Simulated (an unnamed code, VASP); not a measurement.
W in VASP and in the unnamed code

File INCAR:

```
  PREC = Accurate
  ENCUT = 400
  EDIFF = 1E-6
  ISMEAR = 0
  SIGMA = 0.1
  LREAL = False
  LASPH = True
  NELM = 120
  ALGO = Normal
  ISIF = 2
  LWAVE = False
  LCHARG = True
  LDIPOL = True
  IDIPOL = 3
  DIPOL = 0.5 0.5 0.311
  LELF = True
  LVHAR = True
  LVACPOTAV = True
  NBANDS = 36
  GGA_COMPAT = False
  NELMDL = -8
```

File KPOINTS:

```
Automatic mesh
0
Gamma
  9 7 1
```

File POSCAR:

```
W
1.0
    2.8093052383      0.0000000000      0.0000000000
    0.0000000000      3.9729575688      0.0000000000
    0.0000000000      0.0000000000     19.4074369602
W
4
Direct
    0.5000000000      0.5000000000      0.2061065564
    0.0000000000      0.0000000000      0.2784835849
    0.5000000000      0.5000000000      0.3501454747
    0.0000000000      0.0000000000      0.4074436504
```

Input for the unnamed code:

```yaml
crystal:
  lattice:
    - [2.8093052383, 0.0, 0.0]
    - [0.0, 3.9729575688, 0.0]
    - [0.0, 0.0, 19.4074369694]
  atoms:
    - { symbol: W, position: [0.5, 0.5, 0.2061065563] }
    - { symbol: W, position: [0.0, 0.0, 0.2784835847] }
    - { symbol: W, position: [0.5, 0.5, 0.3501454749] }
    - { symbol: W, position: [0.0, 0.0, 0.4074436507] }
basis:
  ecutwfc: 420
kpoints:
  mp_grid: { grid: [9, 7, 1] }
hamiltonian:
  xc: lda
  pseudopotentials: { kind: paw, paw: { folder: soft_1 } }
scf:
  occupations: { method: gaussian, width: 0.1 }
output:
  forces: true
  eigenvalues: true
efield:
  axis: 3
  dipole_correction: true
  ramp_width: 0.04
```

Alike in both runs: task single point; functional LDA; k mesh 9 × 7 × 1; occupations gaussian, width 0.1 eV; no spin polarisation.

|  | VASP | unnamed code |
| --- | --- | --- |
| version | VASP 6.6.1 | unnamed code |
| potentials or method | VASP PAW LDA potentials, release 64 (W_sv), cutoff 400 eV | scalar-relativistic, plane waves, PAW |
| valence electrons in the cell | 56 | 56 |

The unnamed code gave:

| Property | Result |
| --- | --- |
| gap on the k mesh at the Fermi level (eV) | none |
| rms of the force components (eV/Å) | 0.958 |
| work function, face that differs most (eV) | 4.54 |

What did VASP give for the same quantities?

gap on the k mesh at the Fermi level (eV): none; rms of the force components (eV/Å): 0.959; work function, face that differs most (eV): 4.54.

LDA's correlation is that of Perdew and Zunger in VASP and of Perdew and Wang (1992) in the unnamed code. Atom by atom the forces differ by 0.063 eV/Å (rms over components). A gap of «none» marks a metal or a gap that the smearing closes.

Neither program's run includes spin-orbit coupling.

Time and hardware:

|  | VASP | unnamed code |
| --- | --- | --- |
| wall time | not given | 13 s |
| run on | 1 core | 2 threads |
| processor | Intel Xeon 6975P-C (Granite Rapids) | Intel Xeon Platinum 8259CL (Skylake/Cascade Lake) |
| launch command | `mpirun -np 1 vasp_std > vasp.out` | `dft run input.yaml --threads 2 --pin off --max-ram 6144MiB --backend cpu --events-out ev --progress --plain --runs-dir out` |

Each time is that of a single run on a host shared with other jobs, which can slow it. A run may also have computed things that aren't shown. The unnamed code was a development build. These times show the scale of the cost.
